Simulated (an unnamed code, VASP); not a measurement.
**One calculation of P, two programs**

Contents of INCAR:

```
SYSTEM = P
ALGO     = Normal         ! electronic algorithm
EDIFF    = 1E-6           ! SCF threshold, eV
ENCUT    = 520            ! plane-wave cutoff, eV
ISIF     = 2              ! what is computed and relaxed
ISMEAR   = -1             ! smearing method
LASPH    = .TRUE.         ! aspherical terms in the spheres
LCHARG   = .TRUE.         ! write CHGCAR
LELF     = .TRUE.         ! ELF
LREAL    = .FALSE.        ! projectors in reciprocal space
LVHAR    = .TRUE.       
LWAVE    = .FALSE.        ! write WAVECAR
NBANDS   = 8              ! bands
NELM     = 100            ! most SCF steps
PREC     = Accurate       ! precision mode
SIGMA    = 0.1            ! smearing width, eV
```

The input KPOINTS:

```
k-points
0
G
  16 16 16
  0 0 0
```

Contents of POSCAR:

```
P
1.0
    0.0000000000      1.9066316600      1.9066316600
    1.9066316600      0.0000000000      1.9066316600
    1.9066316600      1.9066316600      0.0000000000
P
1
Direct
    0.0000000000      0.0000000000      0.0000000000
```

Input for the unnamed code:

```yaml
crystal:
  lattice:
    - [0.0, 1.90663166, 1.90663166]
    - [1.90663166, 0.0, 1.90663166]
    - [1.90663166, 1.90663166, 0.0]
  atoms:
    - { symbol: P, position: [0.0, 0.0, 0.0] }
hamiltonian:
  xc: lda
  pseudopotentials:
    kind: paw
    paw:
      P: "pseudopotentials/P.paw"
basis:
  ecutwfc: 420
  fft_grid_basis: typed
kpoints:
  mp_grid: { grid: [16, 16, 16], shift: [0, 0, 0] }
magnetization:
  spin_polarized: false
scf:
  occupations: { method: fermi_dirac, width: 0.1 }
  lower_state_search: "off"
output:
  stress: true
```

Alike in both runs: task single point; functional LDA; k mesh 16 × 16 × 16; occupations fermi-dirac, width 0.1 eV; no spin polarisation.

```csv
,VASP,unnamed code
version,VASP 6.6.1,unnamed code
potentials or method,"VASP PAW LDA potentials, release 64 (P)","plane waves (420 eV) with PAW, scalar-relativistic"
plane-wave cutoff (eV),520,420
valence electrons in the cell,5,5
```

```csv
,VASP,unnamed code,unnamed code less VASP
pressure (GPa),0.6,0.7,+0.07
```

The unnamed code warns that its potentials were made for another functional, while VASP's fit it. LDA's correlation is that of Perdew and Zunger in VASP and of Perdew and Wang (1992) in the unnamed code.
